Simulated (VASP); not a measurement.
Zr2O, 6 atoms in the cell. It takes space group Pn-3m (No. 224, cubic). The conventional cell has a = 4.876 Å, b = 4.876 Å, c = 4.876 Å, α = 90.00°, β = 90.00°, γ = 90.00°. Zr (site symmetry -3m) has 2 O at 2.11 Å within 2.8 Å. O (site symmetry -43m) has 4 Zr at 2.11 Å within 2.8 Å. 

```yaml
Program: VASP 6.6.1
Task: single point
Functional: PBEsol
Potentials_or_basis: VASP PAW PBE potentials, release 64 (Zr_sv, O)
Cutoff: 600 eV
k_mesh: 4 × 4 × 4
Occupations: gaussian, width 0.1 eV
Spin: no spin polarisation
Dipole_correction: no
Further_INCAR_settings: ALGO = Normal; EDIFF = 1e-06; NBANDS = 39
```

Potentials or basis: VASP PAW PBE potentials, release 64 (Zr_sv, O).

Launch:

```sh
$ cat potpaw_PBE.64/Zr_sv/POTCAR potpaw_PBE.64/O/POTCAR > POTCAR
$ mpirun -np 1 vasp_std > vasp.out
```

Hardware: 1 thread of Intel Xeon 8481C, with other jobs on the host.

Question: Estimate the wall time of this run.

Answer: It took 74 s on 1 thread of Intel Xeon 8481C, on a shared host, peak memory 0.25 GiB. Counts: scf iterations 13, k points 10.
